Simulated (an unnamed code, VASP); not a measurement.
**Two plane-wave programs on VSi15**

```
V Si
1.0
     0.00000    5.43700    5.43700
     5.43700    0.00000    5.43700
     5.43700    5.43700    0.00000
V Si
1 15
Cartesian
  5.4370 0.0000 5.4370
  8.1555 8.1555 10.8628
  8.1555 10.8628 8.1555
  5.4482 8.1555 8.1555
  10.8628 8.1555 8.1555
  8.1555 5.4482 8.1555
  8.1555 8.1555 5.4482
  5.4370 5.4370 5.4370
  1.4162 1.4162 1.4162
  4.0208 4.0208 1.4162
  4.0208 1.4162 4.0208
  6.7928 4.0812 4.0812
  1.4162 4.0208 4.0208
  4.0812 6.7928 4.0812
  4.0812 4.0812 6.7928
  6.7928 6.7928 6.7928
```

Alike in both runs: task single point; functional PBEsol; k mesh 3 × 3 × 3; occupations gaussian, width 0.05 eV; collinear spin; Hubbard terms V d U = 3.0 eV.

|  | VASP | unnamed code |
| --- | --- | --- |
| version | VASP 6.6.1 | unnamed code |
| potentials or method | VASP PAW PBE potentials, release 64 (V_sv, Si) | scalar-relativistic, plane waves, PAW |
| plane-wave cutoff (eV) | 530 | 420 |
| valence electrons in the cell | 73 | 73 |

The unnamed code gave:

| Item | Value |
| --- | --- |
| gap on the k mesh at the Fermi level (eV) | none |
| pressure (GPa) | 1.7 |
| traceless stress, the component that is largest in VASP (GPa) | 0.33 |
| rms of the force components (eV/Å) | 0.073 |
| net moment per atom (μB) | 0.08 |
| size of the moment on the site where the two differ most (μB) | 1.78 |

**Question.** What did VASP give for the same quantities?

**Answer.** gap on the k mesh at the Fermi level (eV): none; pressure (GPa): 2.0; traceless stress, the component that is largest in VASP (GPa): 0.00; rms of the force components (eV/Å): 0.009; net moment per atom (μB): 0.19; size of the moment on the site where the two differ most (μB): 2.52.

The net moments are unlike, so the other rows may belong to different states. VASP's potentials were made for PBE, not for PBEsol. Site moments also hang on the region over which each program counts them. The programs project onto different local orbitals, so the same U acts differently, and such runs can settle in different states. Atom by atom the forces differ by 0.064 eV/Å (rms over components). A gap of «none» marks a metal or a gap that the smearing closes. The unnamed code's warnings: filled band counts differ across k points, specified occupation not kept, symmetry narrowed by occupation matrices.

How long it took:

- unnamed code: 25 s of wall time on 4 threads of an Intel Xeon Platinum 8175M (Skylake/Cascade Lake), started by `dft run input.yaml --threads 4 --pin off --max-ram 8192MiB --backend cpu --events-out ev --progress --plain --runs-dir out`.

Each time is that of a single run on a host shared with other jobs, which can slow it. A time includes anything else that the run computed. The unnamed code was a development build.
